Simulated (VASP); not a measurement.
# Ba4H5I4 (a cell with a defect): single point with PBEsol

The system is Ba4H5I4 (a cell with a defect).

```xyz
13
Lattice="-4.7758 -4.7758 0.0000 4.7758 -4.7758 0.0000 0.0000 0.0000 7.8002" Properties=species:S:1:pos:R:3 pbc="T T T"
Ba    2.5159   -4.8559    6.6198
Ba    0.3127   -2.0302    1.3156
Ba   -2.0799   -4.7072    6.5233
Ba   -0.0145   -6.9932    1.1808
H     2.5604   -2.0846   -0.0172
H     0.0172   -4.3469   -0.0520
H    -2.5760   -2.2758    0.0262
H     0.1487    0.1636   -0.0689
H     1.1911   -8.1976    4.1218
I    -0.4247   -2.4419    4.9687
I     2.3650   -5.0195    2.4380
I     0.1669   -6.9488    4.9188
I    -2.5752   -4.5075    2.8754
```

| Item | Value |
| --- | --- |
| Program | VASP 6.6.1 |
| Task | single point |
| Functional | PBEsol |
| Potentials or basis | VASP PAW PBE potentials, release 64 (Ba_sv, H, I) |
| Cutoff | 400 eV |
| k mesh | 1 × 1 × 1 |
| Occupations | fermi-dirac, width 0.02 eV |
| Spin | no spin polarisation |

| Item | Value |
| --- | --- |
| Largest force | 1.075 eV/Å |

Forces in eV/Å, atoms in the order of the input:
```
Ba  -0.121  0.658 -0.200
Ba  -0.329 -0.707 -0.213
Ba  -1.015  0.354  0.013
Ba   0.135 -0.255  0.043
H   -0.107 -0.339 -0.032
H    0.327 -0.305  0.262
H    0.301 -0.264 -0.136
H    0.077  0.093 -0.057
H    0.098 -0.097 -0.255
I    0.729  0.447 -0.009
I    0.069  0.489  0.506
I   -0.345  0.077  0.577
I    0.182 -0.151 -0.499
```

Levels at points of the mesh, in eV from the Fermi level:
```
           k point  band 34  band 35  band 36  band 37  band 38  band 39
(0.00, 0.00, 0.00)    -0.77    -0.65    -0.57     2.58     2.89     3.40
```

Run time: 31 s on 1 thread of Intel(R) Xeon(R) Platinum 8375C CPU @ 2.90GHz (Ice Lake) (shared host), peak memory 0.32 GiB.

Caveat: the k points lie up to 0.93 Å⁻¹ apart; the cell carries a net charge on a neutralising background, which shifts energy and pressure; the cell is charged against a uniform background, so pressure and absolute levels hang on convention; the PAW data sets were made with another functional, which shifts forces and pressure a little; spin-orbit coupling is left out, which moves the levels of the heavy elements.
